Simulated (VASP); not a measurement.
A run of VASP 6.6.1:

The input INCAR:

```
ALGO = Normal ; EDIFF = 1E-6
ENCUT = 520 ; GGA = PE
ISIF = 2 ; ISMEAR = 0
LASPH = T ; LCHARG = F
LREAL = F ; LWAVE = F
NBANDS = 46 ; NELM = 60
PREC = Accurate ; SIGMA = 0.05
```

Contents of KPOINTS:

```
k-points
0
Gamma
  6 6 6
```

POSCAR

```
GaN
1.0
    4.5070012150      0.0000000000      0.0000000000
    0.0000000000     -4.5070012150      0.0000000000
    0.0000000000      0.0000000000     -4.5070012150
Ga N
4 4
Direct
    0.0841487394      0.4886367952      0.5864962870
    0.5156843515      0.0124595161      0.5212653080
    0.5348458339      0.6050963310     -0.0900432575
    0.0752680386     -0.0006495806     -0.1071606966
    0.6590319541      0.7914470134      0.7378274311
    0.2009835839      0.2384876579      0.6846490802
    0.2325084750      0.6706691978      0.2879696365
    0.6975290234      0.1938530691      0.3789962113
```

Potentials or basis: VASP PAW PBE potentials, release 64 (Ga_d, N).

Command:

```console
$ cat potpaw_PBE.64/Ga_d/POTCAR potpaw_PBE.64/N/POTCAR > POTCAR
$ mpirun -np 1 vasp_std > vasp.out
```

Hardware: 1 thread of Intel Xeon 6975P-C (shared host).

**Question.** Estimate the wall time of this run.

**Answer.** Run time: 9.6 min on 1 thread of Intel Xeon 6975P-C, with other jobs on the host, peak memory 0.44 GiB. Counts: scf iterations 18, k points 112.
